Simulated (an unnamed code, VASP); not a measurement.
# One calculation of Zr2TiB2, two programs

```
CELL_PARAMETERS angstrom
3.15485 0.00000 0.00000
-1.57742 2.73218 0.00000
0.00000 0.00000 8.53931
ATOMIC_POSITIONS crystal
Zr 0.00000 0.00000 0.79389
Zr 0.00000 0.00000 0.20611
Ti 0.66667 0.33333 0.50000
B 0.33333 0.66667 0.00000
B 0.66667 0.33333 0.00000
```

Change from the starting cell: the structure that the rattled cell fell into.

Alike in both runs: functional PBE; k mesh 12 × 12 × 6; occupations gaussian, width 0.1 eV; no spin polarisation.

The unnamed code relaxed the structure, and its values are those at the end. VASP's run is a single point on that final structure, the one shown.

```csv
,VASP,unnamed code
version,VASP 6.6.1,unnamed code
potentials or method,"VASP PAW PBE potentials, release 64 (Zr_sv, Ti_sv, B)","scalar-relativistic, plane waves, PAW"
plane-wave cutoff (eV),640,420
valence electrons in the cell,42,42
```

```csv
,VASP,unnamed code,unnamed code less VASP
gap on the k mesh at the Fermi level (eV),none,none,-
pressure (GPa),0.0,0.0,-0.06
```

A gap of «none» marks a metal or a gap that the smearing closes.

How long it took:

- unnamed code: 45 s of wall time on 1 thread of an Arm Neoverse V2, started by `dft run input.yaml --threads 1 --pin off --max-ram 2560MiB --backend cpu --events-out ev --progress --plain --runs-dir out`.

Each run was timed once on a shared host, so it is rough. The unnamed code's time covers its whole relaxation, of 4 steps. The unnamed code was a development build. These times show the scale of the cost.
